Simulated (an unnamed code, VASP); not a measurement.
# AlGa3N4 in VASP and in the unnamed code

The input POSCAR:

```
AlGa3N4
1.0
    4.4716853600      0.0000000000      0.0000000000
    0.0000000000      4.4716853600      0.0000000000
    0.0000000000      0.0000000000      4.4716853600
Al Ga N
1 3 4
Direct
    0.0032107102      0.0091356419      0.0030573312
    0.4925810100      0.5059468964      0.0016888909
    0.5030260992      0.0046861505      0.4987077336
    0.0028642911      0.5024953395      0.5036393848
    0.7563296244      0.7472226074      0.2383561614
    0.7624369075      0.2381158209      0.7473944202
    0.2320711613      0.7499307158      0.7510652377
    0.2474801963      0.2424668276      0.2560908401
```

File INCAR.step1:

```
SYSTEM = AlGa3N4
PREC = Accurate
ENCUT = 520
ISMEAR = 0
SIGMA = 0.05
LREAL = .False.
LASPH = .True.
NELM = 80
NBANDS = 41
GGA = PE
ALGO = Normal
EDIFF = 1E-4
LWAVE = .True.
LCHARG = .False.
```

Contents of INCAR.step2:

```
SYSTEM = AlGa3N4
PREC = Accurate
ENCUT = 520
EDIFF = 1E-6
ISMEAR = 0
SIGMA = 0.05
LREAL = .False.
LASPH = .True.
NELM = 80
ALGO = Normal
ISIF = 2
LWAVE = .False.
LCHARG = .True.
METAGGA = R2SCAN
LMIXTAU = .True.
LELF = .True.
LVHAR = .True.
NBANDS = 41
ISTART = 1
```

The input KPOINTS:

```
Automatic mesh
0
Gamma
  6 6 6
  0 0 0
```

Input for the unnamed code:

```yaml
crystal:
  lattice:
    - [4.47168536, 0.0, 0.0]
    - [0.0, 4.47168536, 0.0]
    - [0.0, 0.0, 4.47168536]
  atoms:
    - { symbol: Al, position: [0.0032107102, 0.0091356419, 0.0030573312] }
    - { symbol: Ga, position: [0.49258101, 0.5059468964, 0.0016888909] }
    - { symbol: Ga, position: [0.5030260992, 0.0046861505, 0.4987077336] }
    - { symbol: Ga, position: [0.0028642911, 0.5024953395, 0.5036393848] }
    - { symbol: "N", position: [0.7563296244, 0.7472226074, 0.2383561614] }
    - { symbol: "N", position: [0.7624369075, 0.2381158209, 0.7473944202] }
    - { symbol: "N", position: [0.2320711613, 0.7499307158, 0.7510652377] }
    - { symbol: "N", position: [0.2474801963, 0.2424668276, 0.2560908401] }
basis:
  ecutwfc: 500
kpoints:
  mp_grid: { grid: [6, 6, 6] }
hamiltonian:
  xc: r2scan
scf:
  occupations: { method: gaussian, width: 0.05 }
output:
  forces: true
  stress: true
  eigenvalues: true
```

Change from the starting cell: all atoms moved at random (sigma 0.03 Å a component).

Alike in both runs: task single point; functional r2SCAN; k mesh 6 × 6 × 6; occupations gaussian, width 0.05 eV; no spin polarisation.

|  | VASP | unnamed code |
| --- | --- | --- |
| version | VASP 6.6.1 | unnamed code |
| potentials or method | VASP PAW PBE potentials, release 64 (Al, Ga_d, N) | scalar-relativistic, plane waves, PAW |
| plane-wave cutoff (eV) | 520 | 500 |
| valence electrons in the cell | 62 | 62 |

```csv
,VASP,unnamed code,unnamed code less VASP
gap on the k mesh at the Fermi level (eV),2.63,2.63,-0.002
least direct gap on the mesh (eV),2.63,2.63,-0.002
pressure (GPa),0.5,-0.2,-0.74
"traceless stress, the component that is largest in VASP (GPa)",2.81,2.69,-0.122
rms of the force components (eV/Å),0.618,0.603,-0.0152
```

VASP's potentials were made for PBE, not for r2SCAN. Atom by atom the forces differ by 0.035 eV/Å (rms over components).

How long it took:

- unnamed code: 48 s of wall time on 2 threads of an Arm Neoverse V2, started by `dft run input.yaml --threads 2 --pin off --max-ram 5120MiB --backend cpu --events-out ev --progress --plain --runs-dir out`.

Each time is that of a single run on a shared host, so it is rough. A time includes anything else that the run computed. The unnamed code was a development build. These times show the scale of the cost.
